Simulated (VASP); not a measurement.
Wanted: the native input for a VASP 6.6.1 run.

- Task: single point
- Functional: revPBE
- Potentials or basis: VASP PAW PBE potentials, release 64 (Sr_sv, Rb_sv)
- Cutoff: 500 eV
- k mesh: 3 × 3 × 3
- Occupations: methfessel-paxton, width 0.1 eV
- Spin: no spin polarisation
- Dipole correction: no
- Further INCAR settings: ALGO = Normal; EDIFF = 1e-06; NBANDS = 26

The structure of Rb3Sr lies in POSCAR:

```
Rb3Sr
1.0
    6.9993299464      0.0000000000      0.0000000000
    0.0000000000      6.9993299464      0.0000000000
    0.0000000000      0.0000000000      6.9993299464
Sr Rb
1 3
Direct
    0.0000000000      0.0000000000      0.0000000000
    0.0000000000      0.5000000000      0.5000000000
    0.5000000000      0.0000000000      0.5000000000
    0.5000000000      0.5000000000      0.0000000000
```

The input as run:

INCAR

```
SYSTEM = Rb3Sr
PREC = Accurate
ENCUT = 500
EDIFF = 1E-6
ISMEAR = 1
SIGMA = 0.1
LREAL = .False.
LASPH = .True.
NELM = 120
ALGO = Normal
ISIF = 2
LWAVE = .False.
LCHARG = .False.
GGA = RE
NBANDS = 26
GGA_COMPAT = .False.
```

KPOINTS

```
Automatic mesh
0
Gamma
  3 3 3
  0 0 0
```

Potentials or basis: VASP PAW PBE potentials, release 64 (Sr_sv, Rb_sv).

The run is started by

```console
$ cat potpaw_PBE.64/Sr_sv/POTCAR potpaw_PBE.64/Rb_sv/POTCAR > POTCAR
$ mpirun -np 1 vasp_std > vasp.out
```

Results of the run:

```json
{
 "Pressure": "0.1 GPa",
 "Band gap on the k mesh": "zero (an odd number of electrons rules out a gap without spin polarisation)"
}
```

Caveat: the PAW data sets were made with another functional, which shifts forces and pressure a little.

Wall time 90 s on 1 thread of Intel Xeon 8481C, with other jobs on the host, peak memory 0.4 GiB.
